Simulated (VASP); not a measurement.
# Ca3P (P6_3/mmc) in VASP: relaxation of cell and atoms with PBE

Aim: the relaxation of cell and atoms of Ca3P with PBE.

Program: VASP 6.6.1. These are calculated values, not measurements. Logs are shortened: lines on timing, memory, paths and dates and some standing lists are left out, and cuts for length are marked.

### Step 1. The cell of the first run

Symmetry: P6_3/mmc, No. 194, hexagonal system. The conventional cell has a = 5.234 Å, b = 5.234 Å, c = 9.481 Å, α = 90.00°, β = 90.00°, γ = 120.00°. Within 4.0 Å of Ca (site symmetry -6m2) lie 3 P at 3.02 Å and 6 Ca at 3.53 Å. Ca (site symmetry 3m) has 4 P at 2.92 to 3.53 Å and 7 Ca at 3.22 to 3.63 Å within 3.9 Å. P (site symmetry -6m2) has 11 Ca at 2.92 to 3.53 Å within 3.9 Å.

### Step 2. Relaxation of cell and atoms, PBE

Input file INCAR:

```
PREC = Accurate ; ENCUT = 500
EDIFF = 1E-7 ; ISMEAR = 0
SIGMA = 0.1 ; LREAL = F
LASPH = T ; NELM = 120
ALGO = Normal ; ISIF = 3
LWAVE = F ; LCHARG = F
GGA = PE ; IBRION = 2
NSW = 100 ; EDIFFG = -0.01
GGA_COMPAT = F ; NELMIN = 4
```

Input file KPOINTS:

```
Automatic mesh
0
Gamma
  12 12 4
```

Input file POSCAR:

```
Ca3P
1.0
    5.2337475241      0.0000000000      0.0000000000
   -2.6168737620      4.5325583128      0.0000000000
    0.0000000000      0.0000000000      9.4814245937
Ca P
6 2
Direct
    0.0000000000      0.0000000000      0.2500000000
    0.0000000000      0.0000000000      0.7500000000
    0.3333333333      0.6666666667      0.5584044933
    0.6666666667      0.3333333333      0.0584044933
    0.3333333333      0.6666666667      0.9415955067
    0.6666666667      0.3333333333      0.4415955067
    0.3333333333      0.6666666667      0.2500000000
    0.6666666667      0.3333333333      0.7500000000
```

Potentials or basis: VASP PAW PBE potentials, release 64 (Ca_sv, P).

Run with:

```console
$ cat potpaw_PBE.64/Ca_sv/POTCAR potpaw_PBE.64/P/POTCAR > POTCAR
$ mpirun -np 1 vasp_std > vasp.out
```

OUTCAR:

```text
PREC = Accurate
   ENCUT = 500
   EDIFF = 1E-7
   ISMEAR = 0
   LREAL = F
   LASPH = T
   NELM = 120
   ISIF = 3
   GGA = PE
   IBRION = 2
   NSW = 100
   EDIFFG = -0.01
   NELMIN = 4

 ion  position               nearest neighbor table
   1  0.000  0.000  0.250-   7 3.02   7 3.02   7 3.02
   2  0.000  0.000  0.750-   8 3.02   8 3.02   8 3.02
   3  0.333  0.667  0.558-   7 2.92
   4  0.667  0.333  0.058-   8 2.92
   5  0.333  0.667  0.942-   7 2.92
   6  0.667  0.333  0.442-   8 2.92
   7  0.333  0.667  0.250-   3 2.92   5 2.92   1 3.02   1 3.02   1 3.02
   8  0.667  0.333  0.750-   4 2.92   6 2.92   2 3.02   2 3.02   2 3.02

  LATTYP: Found a hexagonal cell.
 ALAT       =     5.2337475241
 C/A-ratio  =     1.8115938054

  Lattice vectors:

 A1 = (   5.2337475241,   0.0000000000,   0.0000000000)
 A2 = (  -2.6168737620,   4.5325583128,   0.0000000000)
 A3 = (   0.0000000000,   0.0000000000,   9.4814245937)

Analysis of symmetry for initial positions (statically):
=====================================================================
 Subroutine PRICEL returns:
 Original cell was already a primitive cell.

 Routine SETGRP: Setting up the symmetry group for a
 hexagonal supercell.

 Subroutine GETGRP returns: Found 24 space group operations
 (whereof 12 operations were pure point group operations)
 out of a pool of 24 trial point group operations.

The static configuration has the point symmetry D_3d.
 The point group associated with its full space group is D_6h.

Analysis of symmetry for dynamics (positions and initial velocities):
=====================================================================
 Subroutine PRICEL returns:
 Original cell was already a primitive cell.

 Routine SETGRP: Setting up the symmetry group for a
 hexagonal supercell.

 Subroutine GETGRP returns: Found 24 space group operations
 (whereof 12 operations were pure point group operations)
 out of a pool of 24 trial point group operations.

The dynamic configuration has the point symmetry D_3d.
 The point group associated with its full space group is D_6h.

 Subroutine INISYM returns: Found 24 space group operations
 (whereof 12 operations are pure point group operations),
 and found     1 'primitive' translations

----------------------------------------------------------------------------------------

                                     Primitive cell

  volume of cell :     224.9209

  direct lattice vectors                    reciprocal lattice vectors
     5.233747524  0.000000000  0.000000000     0.191067681  0.110312977  0.000000000
    -2.616873762  4.532558313  0.000000000     0.000000000  0.220625954  0.000000000
     0.000000000  0.000000000  9.481424594     0.000000000  0.000000000  0.105469383

  length of vectors
     5.233747524  5.233747524  9.481424594     0.220625954  0.220625954  0.105469383

  position of ions in fractional coordinates (direct lattice)
     0.000000000  0.000000000  0.250000000
     0.000000000  0.000000000  0.750000000
     0.333333333  0.666666667  0.558404493
     0.666666667  0.333333333  0.058404493
     0.333333333  0.666666667  0.941595507
     0.666666667  0.333333333  0.441595507
     0.333333333  0.666666667  0.250000000
     0.666666667  0.333333333  0.750000000

  ion indices of the primitive-cell ions
   primitive index   ion index
                 1           1
                 2           2
                 3           3
                 4           4
                 5           5
                 6           6
                 7           7
                 8           8

----------------------------------------------------------------------------------------

 KPOINTS: Automatic mesh

Automatic generation of k-mesh.
 Grid dimensions read from file:
 generate k-points for:   12   12    4

 Generating k-lattice:

  Cartesian coordinates                     Fractional coordinates (reciprocal lattice)
     0.015922307  0.009192748  0.000000000     0.083333333  0.000000000  0.000000000
     0.000000000  0.018385496  0.000000000     0.000000000  0.083333333  0.000000000
     0.000000000  0.000000000  0.026367346     0.000000000  0.000000000  0.250000000

  Length of vectors
     0.018385496  0.018385496  0.026367346

  Shift w.r.t. Gamma in fractional coordinates (k-lattice)
     0.000000000  0.000000000  0.000000000

 Subroutine IBZKPT returns following result:
 ===========================================

 Found     57 irreducible k-points:

 Following reciprocal coordinates:
            Coordinates               Weight
  0.000000  0.000000  0.000000      1.000000
  0.083333  0.000000  0.000000      6.000000
  0.166667  0.000000  0.000000      6.000000
  0.250000  0.000000  0.000000      6.000000
  0.333333  0.000000  0.000000      6.000000
  0.416667 -0.000000  0.000000      6.000000
[... 16 lines left out ...]
  0.250000  0.000000  0.250000     12.000000
  0.333333  0.000000  0.250000     12.000000
 [... further k-points ...]
   k-points           NKPTS =     57   k-points in BZ     NKDIM =     57   number of bands    NBANDS=     42
   number of dos      NEDOS =    301   number of ions     NIONS =      8
   total plane-waves  NPLWV = 112000
   dimension x,y,z NGX =    40 NGY =   40 NGZ =   70
   dimension x,y,z NGXF=    80 NGYF=   80 NGZF=  140
   ions per type =               6   2
   NGX,Y,Z   is equivalent  to a cutoff of  12.71, 12.71, 12.27 a.u.
   NGXF,Y,Z  is equivalent  to a cutoff of  25.41, 25.41, 24.55 a.u.
 SYSTEM =  unknown system
   PREC   = accura    normal or accurate (medium, high low for compatibility)
   ISTART =      0    job   : 0-new  1-cont  2-samecut
   ICHARG =      2    charge: 1-file 2-atom 10-const
   ISPIN  =      1    spin polarized calculation?
   LNONCOLLINEAR =      F non collinear calculations
   LSORBIT =      F    spin-orbit coupling
   LASPH  =      T    aspherical Exc in radial PAW
   ENCUT  =  500.0 eV  36.75 Ry    6.06 a.u.   9.54  9.54 17.29*2*pi/ulx,y,z
   NELM   =    120;   NELMIN=  4; NELMDL= -5     # of ELM steps
   EDIFF  = 0.1E-06   stopping-criterion for ELM
   LREAL  =      F    real-space projection
   EDIFFG = -.1E-01   stopping-criterion for IOM
   NSW    =    100    number of steps for IOM
   IBRION =      2    ionic relax: 0-MD 1-quasi-New 2-CG
   NFREE  =      1    steps in history (QN), initial steepest desc. (CG)
   ISIF   =      3    stress and relaxation
   ISYM   =      2    0-nonsym 1-usesym 2-fastsym
   POTIM  = 0.5000    time-step for ionic-motion
   TEBEG  =    0.0;   TEEND  =   0.0 temperature during run
   PSTRESS=    0.0 pullay stress
   NELECT =      70.0000    total number of electrons
   NUPDOWN=      -1.0000    fix difference up-down
   EMIN   =  10.00;   EMAX   =-10.00  energy-range for DOS
   EFERMI =   0.00;   METHOD = LEGACY
   ISMEAR =     0;   SIGMA  =   0.10  broadening in eV -4-tet -1-fermi 0-gaus
   EFERMI_NEDOS =   21; number of points for ismear=-14 and -15
   IALGO  =     38    algorithm
   IMIX   =      4    mixing-type and parameters
     AMIX     =   0.40;   BMIX     =  1.00
     AMIX_MAG =   1.60;   BMIX_MAG =  1.00
  volume/ion in A,a.u.               =      28.12       189.73
  Fermi-wavevector in a.u.,A,eV,Ry     =   1.109424  2.096508 16.746347  1.230822
  Thomas-Fermi vector in A             =   2.245963
   LORBIT       =      0    0 simple, 1 ext, 2 COOP (PROOUT), +10 PAW based schemes
   GGA     = PE    functional components
   LHFCALC =     F    Hartree Fock is set to
   AEXX    =    0.0000 exact exchange contribution
   IVDW    =     0    specifies the selected vdW correction
   LEPSILON=     F    determine dielectric tensor
   LRPA    =     F    only Hartree local field effects (RPA)
 conjugate gradient relaxation of ions
 non-spin polarized calculation
 Gauss-broadening in eV      SIGMA  =   0.10
  energy-cutoff  :      500.00
  volume of cell :      224.92
 maximum number of plane-waves:      5759
 NGX is ok and might be reduce to    40
   NGX = 19   NGY = 19   NGZ = 35

--------------------------------------- Ionic step        1  -------------------------------------------

 number of electron      70.0000000 magnetization

 Free energy of the ion-electron system (eV)
  ---------------------------------------------------
  ext. energy  EPLUGINS =         0.00000000
  ---------------------------------------------------
  free energy    TOTEN  =       -25.32998029 eV

  energy without entropy =      -25.30269900  energy(sigma->0) =      -25.31633965

------------------------ aborting loop because EDIFF is reached ----------------------------------------

  FORCE on cell =-STRESS in cart. coord.  units (eV):
  Direction    XX          YY          ZZ          XY          YZ          ZX
  --------------------------------------------------------------------------------------
  -------------------------------------------------------------------------------------
  Total        0.3165483      0.3165483      0.4781997      0.0000000      0.0000000     -0.0000000
  in kB        2.2548665      2.2548665      3.4063570      0.0000000      0.0000000     -0.0000000
  external PRESSURE =       2.6386966 kB  Pullay stress =       0.0000000 kB
[... 195 lines left out ...]
  energy  without entropy=      -25.3043602295  energy(sigma->0) =      -25.31809267

--------------------------------------- Ionic step        6  -------------------------------------------

 number of electron      70.0000003 magnetization

 Free energy of the ion-electron system (eV)
  ---------------------------------------------------
  ext. energy  EPLUGINS =         0.00000000
  ---------------------------------------------------
  free energy    TOTEN  =       -25.33202771 eV

  energy without entropy =      -25.30457615  energy(sigma->0) =      -25.31830193

 E-fermi :   4.0615     XC(G=0):  -8.8714

 val. band max:        4.0611112123   @ k =   0.2500   0.2500   0.0000
 cond. band min:       4.0640160877   @ k =   0.1667   0.0833   0.0000
 fundamental gap:      0.0029048753
 Fermi energy:         4.0614830709

 k-point     1 :       0.0000    0.0000    0.0000
  band No.  band energies     occupation
      1     -37.9055      2.00000
      2     -37.8983      2.00000
      3     -37.8311      2.00000
      4     -37.8240      2.00000
      5     -37.6083      2.00000
      6     -37.6083      2.00000
[... 1069 lines left out ...]
     41       5.1261      0.00000
     42       5.1549      0.00000

 [... further k-points ...]

------------------------ aborting loop because EDIFF is reached ----------------------------------------

  FORCE on cell =-STRESS in cart. coord.  units (eV):
  Direction    XX          YY          ZZ          XY          YZ          ZX
  --------------------------------------------------------------------------------------
  -------------------------------------------------------------------------------------
  Total        0.0007148      0.0007148     -0.0150966      0.0000000      0.0000000     -0.0000000
  in kB        0.0050401      0.0050401     -0.1064523      0.0000000      0.0000000     -0.0000000
  external PRESSURE =      -0.0321241 kB  Pullay stress =       0.0000000 kB
[... 23 lines left out ...]
  FREE ENERGIE OF THE ION-ELECTRON SYSTEM (eV)
  ---------------------------------------------------
  free  energy   TOTEN  =       -25.3320277113 eV

  energy  without entropy=      -25.3045761484  energy(sigma->0) =      -25.31830193

 reached required accuracy - stopping structural energy minimisation
```

Run time: 71 min. Hardware: 1 thread of Intel Xeon 8259CL, shared host; peak memory 0.6 GiB.

Results:

- Free energy: -25.3320 eV
- Relaxed volume: 28.40 Å³/atom
- Relaxed cell: a = 5.252 Å, b = 5.252 Å, c = 9.511 Å, α = 90.00°, β = 90.00°, γ = 120.00°
- Space group after relaxing (to 0.1 Å): P6_3/mmc (No. 194)
- Energy gained by relaxing: 0.3 meV/atom
- Ionic steps: 6
- Pressure after relaxing: 0.0 GPa
- Largest force after relaxing: 0.008 eV/Å
- Band gap on the k mesh: zero (bands 35 and 36 overlap by 0.78 eV)

Forces on the atoms (eV/Å):
```
Ca   0.000  0.000  0.000
Ca   0.000  0.000  0.000
Ca   0.000  0.000 -0.008
Ca   0.000  0.000 -0.008
Ca   0.000  0.000  0.008
Ca   0.000  0.000  0.008
P    0.000  0.000  0.000
P    0.000  0.000  0.000
```

Step by step:
| step | energy change (eV) | largest force (eV/Å) | pressure (GPa) | volume (Å³) |
| --- | --- | --- | --- | --- |
| 1 | 0.0000 | 0.0114 | 0.26 | 224.92 |
| 2 | -0.0016 | 0.0189 | 0.06 | 226.43 |
| 3 | -0.0017 | 0.0212 | 0.00 | 226.90 |
| 4 | -0.0017 | 0.0214 | 0.00 | 226.94 |
| 5 | -0.0018 | 0.0181 | 0.00 | 227.01 |
| 6 | -0.0020 | 0.0083 | 0.00 | 227.21 |

Final structure:
```cif
data_structure
_symmetry_space_group_name_H-M 'P 1'
_symmetry_Int_Tables_number 1
_cell_length_a 5.2521
_cell_length_b 5.2521
_cell_length_c 9.5112
_cell_angle_alpha 90.000
_cell_angle_beta 90.000
_cell_angle_gamma 120.000
_cell_volume 227.21
loop_
_atom_site_label
_atom_site_type_symbol
_atom_site_fract_x
_atom_site_fract_y
_atom_site_fract_z
_atom_site_occupancy
Ca1 Ca 0.00000 0.00000 0.25000 1
Ca2 Ca 0.00000 0.00000 0.75000 1
Ca3 Ca 0.33333 0.66667 0.55786 1
Ca4 Ca 0.66667 0.33333 0.05786 1
Ca5 Ca 0.33333 0.66667 0.94214 1
Ca6 Ca 0.66667 0.33333 0.44214 1
P1 P 0.33333 0.66667 0.25000 1
P2 P 0.66667 0.33333 0.75000 1
```
